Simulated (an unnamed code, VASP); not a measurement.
# TiSi2: VASP beside the unnamed code

The input INCAR:

```
  PREC = Accurate
  ENCUT = 600
  EDIFF = 1E-7
  ISMEAR = -1
  SIGMA = 0.05
  LREAL = F
  LASPH = T
  NELM = 100
  ALGO = Normal
  ISIF = 3
  LWAVE = F
  LCHARG = F
  GGA = PE
  IBRION = 2
  NSW = 60
  EDIFFG = -0.01
```

KPOINTS

```
Automatic mesh
0
Gamma
  12 12 12
```

POSCAR

```
TiSi2
1.0
   -1.4728720000      1.7121300000      4.2120830000
    1.4728720000     -1.7121300000      4.2120830000
    1.4728720000      1.7121300000     -4.2120830000
Ti Si
1 2
Direct
    0.0000000000      0.0000000000      0.0000000000
    0.6700780000      0.6700780000      0.0000000000
    0.3299220000      0.3299220000      0.0000000000
```

File input.yaml:

```yaml
crystal:
  lattice:
    - [-1.472872, 1.71213, 4.212083]
    - [1.472872, -1.71213, 4.212083]
    - [1.472872, 1.71213, -4.212083]
  atoms:
    - { symbol: Ti, position: [0.0, 0.0, 0.0] }
    - { symbol: Si, position: [0.670078, 0.670078, 0.0] }
    - { symbol: Si, position: [0.329922, 0.329922, 0.0] }
hamiltonian:
  xc: pbe
  pseudopotentials: { kind: paw }
kpoints:
  mp_grid: { grid: [12, 12, 12] }
scf:
  occupations: { method: fermi_dirac, width: 0.05 }
output:
  forces: true
  stress: true
  eigenvalues: true
relax:
  f_tol: 0.01
  max_steps: 40
  cell: { stress_tol: 0.05 }
```

Alike in both runs: task relaxation of cell and atoms; functional PBE; k mesh 12 × 12 × 12; occupations fermi-dirac, width 0.05 eV; no spin polarisation.

|  | VASP | unnamed code |
| --- | --- | --- |
| version | VASP 6.6.1 | unnamed code |
| potentials or method | VASP PAW PBE potentials, release 64 (Ti_sv, Si) | unnamed-code PAW |
| plane-wave cutoff (eV) | 600 | 420 |
| valence electrons in the cell | 20 | 20 |

VASP gave:

| Property | Result |
| --- | --- |
| gap on the k mesh at the Fermi level, each at its own relaxed structure (eV) | none |
| relaxed volume (Å³/atom) | 14.19 |
| relaxed length of the cell vector where the two differ most in proportion (Å) | 4.772 |

Problem. What did the unnamed code give for the same quantities?

Solution. gap on the k mesh at the Fermi level, each at its own relaxed structure (eV): none; relaxed volume (Å³/atom): 14.20; relaxed length of the cell vector where the two differ most in proportion (Å): 4.773.

A gap of «none» marks a metal or a gap that the smearing closes.

Noted on the unnamed code's run: the plane-wave basis is chosen anew once the cell has moved, so the energies of steps on either side of that aren't comparable.

Time and hardware:

|  | VASP | unnamed code |
| --- | --- | --- |
| wall time | not given | 23 s |
| run on | 1 core | 2 threads |
| processor | Intel Xeon 6975P-C (Granite Rapids) | Intel Xeon Platinum 8259CL (Skylake/Cascade Lake) |
| launch command | `mpirun -np 1 vasp_std > vasp.out` | `dft run input.yaml --threads 2 --pin off --max-ram 5632MiB --backend cpu --events-out ev --progress --plain --runs-dir out` |

Each run was timed once on a shared host, so it is rough. The unnamed code's time covers its whole relaxation, of 4 steps. The unnamed code was a development build. These times show the scale of the cost.
